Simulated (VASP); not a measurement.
# AlP (F-43m) in VASP: G0W0 quasiparticle levels with PBE

Aim: the G0W0 quasiparticle levels of AlP with PBE.

Everything below comes from runs of VASP 6.6.1. Logs are shortened: lines on timing, memory, paths and dates and some standing lists are left out, and cuts for length are marked.

**1. The cell of the first run**

Symmetry: F-43m, No. 216, cubic system. The conventional cell has a = 5.479 Å, b = 5.479 Å, c = 5.479 Å, α = 90.00°, β = 90.00°, γ = 90.00°. Al (site symmetry -43m) has 4 P at 2.37 Å within 3.1 Å. Within 3.1 Å of P (site symmetry -43m) lie 4 Al at 2.37 Å.

**2. G0W0 quasiparticle levels, PBE**

POSCAR

```
AlP
1.0
    0.0000000000      2.7392572066      2.7392572066
    2.7392572066      0.0000000000      2.7392572066
    2.7392572066      2.7392572066      0.0000000000
Al P
1 1
Direct
    0.0000000000      0.0000000000      0.0000000000
    0.2500000000      0.2500000000      0.2500000000
```

INCAR.step1

```
PREC = Accurate
ENCUT = 500
EDIFF = 1E-8
ISMEAR = 0
SIGMA = 0.01
LREAL = False
LASPH = True
NELM = 100
ALGO = Normal
LWAVE = True
LCHARG = False
GGA = PE
```

INCAR.step2

```
PREC = Accurate
ENCUT = 500
EDIFF = 1E-8
ISMEAR = 0
SIGMA = 0.01
LREAL = False
LASPH = True
NELM = 1
ALGO = Exact
LWAVE = True
LCHARG = False
GGA = PE
NBANDS = 58
LOPTICS = True
ISTART = 1
```

INCAR.step3

```
PREC = Accurate
ENCUT = 500
EDIFF = 1E-8
ISMEAR = 0
SIGMA = 0.01
LREAL = False
LASPH = True
ALGO = EVGW0
LWAVE = False
LCHARG = False
GGA = PE
NELMGW = 1
NBANDS = 58
ENCUTGW = 60.0
NOMEGA = 48
PRECFOCK = Fast
ISTART = 1
NBANDSGW = 12
```

KPOINTS

```
Automatic mesh
0
Gamma
  4 4 4
```

Potentials or basis: VASP PAW PBE potentials, release 64 (Al_GW, P_GW).

Launch:

```console
> cat potpaw_PBE.64/Al_GW/POTCAR potpaw_PBE.64/P_GW/POTCAR > POTCAR
> cp INCAR.step1 INCAR
> mpirun -np 1 vasp_std > vasp.out
> cp INCAR.step2 INCAR
> mpirun -np 1 vasp_std > vasp.out
> cp INCAR.step3 INCAR
> mpirun -np 1 vasp_std > vasp.out
```

OUTCAR:

```text
PREC = Accurate
   ENCUT = 500
   EDIFF = 1E-8
   ISMEAR = 0
   LREAL = False
   LASPH = True
   GGA = PE
   NELMGW = 1
   ENCUTGW = 60.0
   PRECFOCK = Fast
   ISTART = 1

 ion  position               nearest neighbor table
   1  0.000  0.000  0.000-   2 2.37   2 2.37   2 2.37   2 2.37
   2  0.250  0.250  0.250-   1 2.37   1 2.37   1 2.37   1 2.37

  LATTYP: Found a face centered cubic cell.
 ALAT       =     5.4785144132

  Lattice vectors:

 A1 = (   0.0000000000,   2.7392572066,   2.7392572066)
 A2 = (   2.7392572066,   0.0000000000,   2.7392572066)
 A3 = (   2.7392572066,   2.7392572066,   0.0000000000)

Analysis of symmetry for initial positions (statically):
=====================================================================
 Subroutine PRICEL returns:
 Original cell was already a primitive cell.

 Routine SETGRP: Setting up the symmetry group for a
 face centered cubic supercell.

 Subroutine GETGRP returns: Found 24 space group operations
 (whereof 24 operations were pure point group operations)
 out of a pool of 48 trial point group operations.

The static configuration has the point symmetry T_d .

Analysis of symmetry for dynamics (positions and initial velocities):
=====================================================================
 Subroutine PRICEL returns:
 Original cell was already a primitive cell.

 Routine SETGRP: Setting up the symmetry group for a
 face centered cubic supercell.

 Subroutine GETGRP returns: Found 24 space group operations
 (whereof 24 operations were pure point group operations)
 out of a pool of 48 trial point group operations.

The dynamic configuration has the point symmetry T_d .

 Subroutine INISYM returns: Found 24 space group operations
 (whereof 24 operations are pure point group operations),
 and found     1 'primitive' translations

----------------------------------------------------------------------------------------

                                     Primitive cell

  volume of cell :      41.1082

  direct lattice vectors                    reciprocal lattice vectors
     0.000000000  2.739257207  2.739257207    -0.182531235  0.182531235  0.182531235
     2.739257207  0.000000000  2.739257207     0.182531235 -0.182531235  0.182531235
     2.739257207  2.739257207  0.000000000     0.182531235  0.182531235 -0.182531235

  length of vectors
     3.873894692  3.873894692  3.873894692     0.316153372  0.316153372  0.316153372

  position of ions in fractional coordinates (direct lattice)
     0.000000000  0.000000000  0.000000000
     0.250000000  0.250000000  0.250000000

  ion indices of the primitive-cell ions
   primitive index   ion index
                 1           1
                 2           2

----------------------------------------------------------------------------------------

 KPOINTS: Automatic mesh

Automatic generation of k-mesh.
 Grid dimensions read from file:
 generate k-points for:    4    4    4

 Generating k-lattice:

  Cartesian coordinates                     Fractional coordinates (reciprocal lattice)
    -0.045632809  0.045632809  0.045632809     0.250000000  0.000000000  0.000000000
     0.045632809 -0.045632809  0.045632809     0.000000000  0.250000000  0.000000000
     0.045632809  0.045632809 -0.045632809     0.000000000  0.000000000  0.250000000

  Length of vectors
     0.079038343  0.079038343  0.079038343

  Shift w.r.t. Gamma in fractional coordinates (k-lattice)
     0.000000000  0.000000000  0.000000000

 Subroutine IBZKPT returns following result:
 ===========================================

 Found      8 irreducible k-points:

 Following reciprocal coordinates:
            Coordinates               Weight
  0.000000  0.000000  0.000000      1.000000
  0.250000  0.000000  0.000000      8.000000
  0.500000  0.000000  0.000000      4.000000
  0.250000  0.250000  0.000000      6.000000
  0.500000  0.250000  0.000000     24.000000
 -0.250000  0.250000  0.000000     12.000000
  0.500000  0.500000  0.000000      3.000000
 -0.250000  0.500000  0.250000      6.000000
   k-points           NKPTS =      8   k-points in BZ     NKDIM =     64   number of bands    NBANDS=     58
   number of dos      NEDOS =    301   number of ions     NIONS =      2
   total plane-waves  NPLWV =  21952
   dimension x,y,z NGX =    28 NGY =   28 NGZ =   28
   dimension x,y,z NGXF=    56 NGYF=   56 NGZF=   56
   ions per type =               1   1
   NGX,Y,Z   is equivalent  to a cutoff of  12.02, 12.02, 12.02 a.u.
   NGXF,Y,Z  is equivalent  to a cutoff of  24.03, 24.03, 24.03 a.u.
 SYSTEM =  unknown system
   PREC   = accura    normal or accurate (medium, high low for compatibility)
   ISTART =      1    job   : 0-new  1-cont  2-samecut
   ICHARG =      0    charge: 1-file 2-atom 10-const
   ISPIN  =      1    spin polarized calculation?
   LNONCOLLINEAR =      F non collinear calculations
   LSORBIT =      F    spin-orbit coupling
   LASPH  =      T    aspherical Exc in radial PAW
   ENCUT  =  500.0 eV  36.75 Ry    6.06 a.u.   7.06  7.06  7.06*2*pi/ulx,y,z
   NELM   =     60;   NELMIN=  2; NELMDL=  0     # of ELM steps
   EDIFF  = 0.1E-07   stopping-criterion for ELM
   LREAL  =      F    real-space projection
   EDIFFG = 0.1E-06   stopping-criterion for IOM
   NSW    =      0    number of steps for IOM
   IBRION =     -1    ionic relax: 0-MD 1-quasi-New 2-CG
   NFREE  =      0    steps in history (QN), initial steepest desc. (CG)
   ISIF   =      0    stress and relaxation
   ISYM   =      3    0-nonsym 1-usesym 2-fastsym
   POTIM  = 0.5000    time-step for ionic-motion
   TEBEG  =    0.0;   TEEND  =   0.0 temperature during run
   PSTRESS=    0.0 pullay stress
   NELECT =       8.0000    total number of electrons
   NUPDOWN=      -1.0000    fix difference up-down
   EMIN   =  10.00;   EMAX   =-10.00  energy-range for DOS
   EFERMI =   0.00;   METHOD = LEGACY
   ISMEAR =     0;   SIGMA  =   0.01  broadening in eV -4-tet -1-fermi 0-gaus
   EFERMI_NEDOS =   21; number of points for ismear=-14 and -15
   IALGO  =     38    algorithm
   IMIX   =      4    mixing-type and parameters
     AMIX     =   0.40;   BMIX     =  1.00
     AMIX_MAG =   1.60;   BMIX_MAG =  1.00
  volume/ion in A,a.u.               =      20.55       138.71
  Fermi-wavevector in a.u.,A,eV,Ry     =   0.948700  1.792782 12.245662  0.900031
  Thomas-Fermi vector in A             =   2.076913
   LORBIT       =      0    0 simple, 1 ext, 2 COOP (PROOUT), +10 PAW based schemes
   GGA     = PE    functional components
   LHFCALC =     T    Hartree Fock is set to
   PRECFOCK=fast      Normal, Fast or Accurate (Low or Medium for compatibility)
   ENCUT4O =  -1.0   cutoff for four orbital integrals eV
   NKREDX  =     1    reduce k-point grid by
   NKREDY  =     1    reduce k-point grid by
   NKREDZ  =     1    reduce k-point grid by
   AEXX    =    1.0000 exact exchange contribution
   HFSCREEN=    0.0000 screening length (either q_TF or 0.3 A-1)
   HFSCREENC=   0.0000 screening length for correlation (either q_TF or 0.3 A-1)
   ENCUTFOCK=  -1.0 apply spherical cutoff to Coloumb kernel
   IVDW    =     0    specifies the selected vdW correction
   LEPSILON=     F    determine dielectric tensor
   LRPA    =     F    only Hartree local field effects (RPA)
   LRPAFORCE           =     F    calculate RPA forces
   ENCUTGW             =  60.0    cutoff for response function in eV
   ENCUTGWSOFT         =  48.0    soft cutoff for Coulomb kernel in GW response function in eV
   ENCUTLF             =  -1.0    cutoff for local field effects
   NELMGW              =     1    number of iterations in solving QP/BSE equation
   NELMHF              =     1    number of iterations in the inner HF iteration
   NKREDLFX            =     1    NKREDLFY  =   1   NKREDLFZ  =   1
 non-spin polarized calculation
 Gauss-broadening in eV      SIGMA  =   0.01
  energy-cutoff  :      500.00
  volume of cell :       41.11
 maximum number of plane-waves:      1056
  NGX = 16; NGY = 16; NGZ = 16
   NGX = 15   NGY = 15   NGZ = 15
 maximum number of plane-waves:        51
 NGX is ok and might be reduce to    10

 QP shifts <psi_nk| G(iteration)W_0 |psi_nk>: iteration 1
 for sc-GW calculations column KS-energies equals QP-energies in previous step
 and V_xc(KS)=  KS-energies - (<T + V_ion + V_H > + <T+V_H+V_ion>^1  + <V_x>^1)

 k-point   1 :       0.0000    0.0000    0.0000
  band No.  KS-energies  QP-energies   sigma(KS)   V_xc(KS)     V^pw_x(r,r')   Z            occupation Imag(sigma)

      1      -7.6372      -7.9677     -11.5538     -11.0602     -18.3774       0.6696       2.0000       1.2953
      2       3.8176       3.5367     -12.3088     -11.9416     -14.1310       0.7647       2.0000       0.0684
      3       3.8176       3.5367     -12.3088     -11.9416     -14.1310       0.7647       2.0000       0.0684
      4       3.8176       3.5367     -12.3088     -11.9416     -14.1310       0.7647       2.0000       0.0684
      5       7.0246       7.5561      -9.4374     -10.1258      -5.4788       0.7721       0.0000      -0.0923
      6       8.3374       8.8533      -8.9405      -9.6196      -4.8139       0.7597       0.0000      -0.0986
      7       8.3374       8.8533      -8.9405      -9.6196      -4.8139       0.7597       0.0000      -0.0986
      8       8.3374       8.8533      -8.9405      -9.6196      -4.8139       0.7597       0.0000      -0.0986
      9      12.5969      13.2176      -9.0638      -9.8946      -4.1350       0.7471       0.0000      -0.2072
     10      12.5969      13.2176      -9.0638      -9.8946      -4.1350       0.7471       0.0000      -0.2072
     11      14.0218      14.0990      -7.6287      -7.7313      -2.2584       0.7518       0.0000      -0.3641
     12      16.0188      16.1186      -7.8527      -7.9851      -2.0791       0.7534       0.0000      -0.6142

 k-point   2 :       0.2500    0.0000    0.0000
  band No.  KS-energies  QP-energies   sigma(KS)   V_xc(KS)     V^pw_x(r,r')   Z            occupation Imag(sigma)
[... 97 lines left out ...]
      1      -5.2716      -5.4110     -12.3780     -12.1773     -18.5356       0.6949       2.0000       0.8778
      2      -1.0944      -1.5818     -11.1212     -10.4299     -14.5903       0.7051       2.0000       0.2257
      3       0.6733       0.1360     -11.0965     -10.3637     -13.6706       0.7332       2.0000       0.1258
      4       1.0235       0.5190     -10.9396     -10.2583     -13.2708       0.7405       2.0000       0.1096
      5       8.1269       8.4619      -8.9972      -9.4347      -5.0660       0.7658       0.0000      -0.0980
      6       9.6919      10.3538      -9.7076     -10.5930      -5.2188       0.7476       0.0000      -0.1370
      7       9.9366      10.3453      -8.7724      -9.3114      -4.4501       0.7583       0.0000      -0.1254
      8      10.1374      10.5516      -8.6750      -9.2286      -3.8787       0.7482       0.0000      -0.1655
      9      15.0033      15.4269      -9.4024      -9.9856      -3.3696       0.7263       0.0000      -0.5220
     10      15.6448      16.4425     -10.0434     -11.1264      -4.2830       0.7366       0.0000      -0.5031
     11      17.0400      17.4445      -9.2194      -9.7610      -3.1705       0.7470       0.0000      -0.7019
     12      17.8907      18.6003      -9.7330     -10.6976      -3.6356       0.7357       0.0000      -0.7202
```

It took 48 s on 1 thread of Intel Xeon Platinum 8375C at 2.90GHz (Ice Lake), shared host; peak memory 0.38 GiB.

Results:

| Quantity | Value |
| --- | --- |
| Band gap on the k mesh, mean-field level | 1.58 eV, indirect (least direct gap 3.21 eV) |
| Quasiparticle gap | 2.04 eV |
| Least direct quasiparticle gap | 4.02 eV |

Caveat: the k points lie up to 0.50 Å⁻¹ apart; bands, screening cutoff and mesh are small and nothing is extrapolated, so the quasiparticle values aren't converged. A k mesh can miss the band edges.
